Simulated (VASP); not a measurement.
## Ba: single point with PBEsol

Crystal: Ba.

```xyz
1
Lattice="4.0344 0.0000 0.0000 -2.0172 3.4939 0.0000 0.0000 0.0000 4.0140" Properties=species:S:1:pos:R:3 pbc="T T T"
Ba    0.0000    0.0000    0.0000
```

This cell differs from its parent crystal: strained.

| Item | Value |
| --- | --- |
| Program | VASP 6.6.1 |
| Task | single point |
| Functional | PBEsol |
| Potentials or basis | VASP PAW PBE potentials, release 64 (Ba_sv) |
| Cutoff | 500 eV |
| k mesh | 12 × 12 × 10 |
| Occupations | gaussian, width 0.1 eV |
| Spin | no spin polarisation |

```json
{"Pressure": "0.2 GPa", "Band gap on the k mesh": "zero (bands 5 and 6 overlap by 1.06 eV)"}
```

Stress tensor (GPa, compression positive):
```
 0.95  0.00  0.00
 0.00  0.95  0.00
 0.00  0.00 -1.41
```

Levels at points of the mesh, in eV from the Fermi level:
| k point | band 2 | band 3 | band 4 | band 5 | band 6 | band 7 | band 8 | band 9 |
| --- | --- | --- | --- | --- | --- | --- | --- | --- |
| (0.00, 0.00, 0.00) | -13.77 | -13.63 | -13.63 | -2.73 | 0.03 | 1.92 | 1.92 | 5.29 |
| (0.50, 0.00, 0.00) | -14.51 | -13.84 | -13.65 | -1.00 | 0.65 | 1.53 | 2.47 | 4.65 |
| (0.00, 0.00, 0.50) | -14.41 | -13.58 | -13.58 | -1.02 | 0.70 | 2.36 | 2.36 | 3.43 |
| (0.50, 0.00, 0.50) | -14.42 | -14.24 | -13.77 | -0.93 | -0.10 | 2.42 | 3.61 | 4.33 |

It took 48 s on 1 thread of Intel(R) Xeon(R) Processor (Emerald Rapids) (shared host), peak memory 0.21 GiB.

Caveat: the cell differs from its parent crystal (strained); the PAW data sets were made with another functional, which shifts forces and pressure a little; spin-orbit coupling is left out, which moves the levels of the heavy elements.
